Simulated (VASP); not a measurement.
Write the native input for VASP 6.6.1 that does the following.

```yaml
Task: electric field gradients
Functional: LDA
Potentials_or_basis: VASP PAW LDA potentials, release 64 (Hg_sv_GW)
Cutoff: 410 eV
k_mesh: 12 × 12 × 12
Occupations: fermi-dirac, width 0.03 eV
Spin: no spin polarisation
Dipole_correction: no
Further_INCAR_settings: ALGO = Normal; EDIFF = 1e-08; NBANDS = 16
```

The structure of Hg lies in POSCAR:

```
Hg
1.0
    1.7138363742      0.9789962263      2.2203559166
   -1.7461645364      0.9962962309      2.2376559211
   -0.0011818377     -2.0088024571      2.2439881623
Hg
1
Direct
    0.0000000000      0.0000000000      0.0000000000
```

This cell differs from its parent crystal: equal xy, yz and zx shear strains of -1 %.

These files were run (other wordings do the same):

INCAR

```
SYSTEM = Hg
PREC = Accurate
ENCUT = 410
EDIFF = 1E-8
ISMEAR = -1
SIGMA = 0.03
LREAL = .False.
LASPH = .True.
NELM = 120
ALGO = Normal
ISIF = 2
LWAVE = .False.
LCHARG = .False.
GGA = CA
LEFG = .True.
NBANDS = 16
GGA_COMPAT = .False.
```

KPOINTS

```
Automatic mesh
0
Gamma
  12 12 12
  0 0 0
```

Potentials or basis: VASP PAW LDA potentials, release 64 (Hg_sv_GW).

Run with:

```console
$ cat potpaw_LDA.64/Hg_sv_GW/POTCAR > POTCAR
$ mpirun -np 1 vasp_std > vasp.out
```

Results of the run:

```yaml
Pressure: -4.5 GPa
Band_gap_on_the_k_mesh: zero (bands 10 and 11 overlap by 3.33 eV)
Largest_electric_field_gradient_by_atom: Hg -137.1 V/Å²
```

Caveat: the cell differs from its parent crystal (equal xy, yz and zx shear strains of -1 %); the cell stands under tension; without QUAD_EFG the Cq values of the log hold for a quadrupole moment of 1 mb, not for the nuclei; spin-orbit coupling is left out, which moves the levels of the heavy elements.

It took 2.3 min on 1 thread of Intel(R) Xeon(R) Platinum 8259CL CPU @ 2.50GHz (Skylake/Cascade Lake), with other jobs on the host, peak memory 0.36 GiB.
